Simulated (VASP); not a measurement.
**Si: dielectric tensor with PBE**

Si:

```
CELL_PARAMETERS angstrom
3.83755 0.00000 0.00000
1.91878 3.32342 0.00000
1.91878 1.10781 3.13335
ATOMIC_POSITIONS crystal
Si 0.75000 0.75000 0.75000
Si 0.50000 0.50000 0.50000
```

```yaml
Program: VASP 6.6.1
Task: dielectric tensor
Functional: PBE
Potentials_or_basis: VASP PAW PBE potentials, release 64 (Si)
Cutoff: 400 eV
k_mesh: 7 × 7 × 7
Occupations: gaussian, width 0.01 eV
Spin: no spin polarisation
Dipole_correction: no
Further_INCAR_settings: ALGO = Normal; EDIFF = 1e-08
```

```json
{
  "Band gap on the k mesh": "0.57 eV (least direct gap 2.57 eV)",
  "Electronic dielectric tensor (diagonal)": "14.82",
  "Born charges (mean of the diagonal)": "Si +0.00 e"
}
```

Levels at points of the mesh, in eV from the valence-band top:
```tsv
k point	band 1	band 2	band 3	band 4	band 5	band 6	band 7	band 8
(0.00, 0.00, 0.00)	-11.97	0.00	0.00	0.00	2.57	2.57	2.57	3.40
```

Electronic dielectric tensor:
```
14.82  0.00  0.00
 0.00 14.82  0.00
 0.00  0.00 14.82
```

Born effective charge tensors (e):
atom 1, Si
```
0.00 0.00 0.00
0.00 0.00 0.00
0.00 0.00 0.00
```
atom 2, Si
```
0.00 0.00 0.00
0.00 0.00 0.00
0.00 0.00 0.00
```

Run time: 96 s on 1 thread of Intel Xeon 8481C, with other jobs on the host, peak memory 0.18 GiB.

Caveat: the gap is small at this level, which inflates the dielectric constant; an odd mesh through Γ misses points on the zone boundary, where band edges can lie.
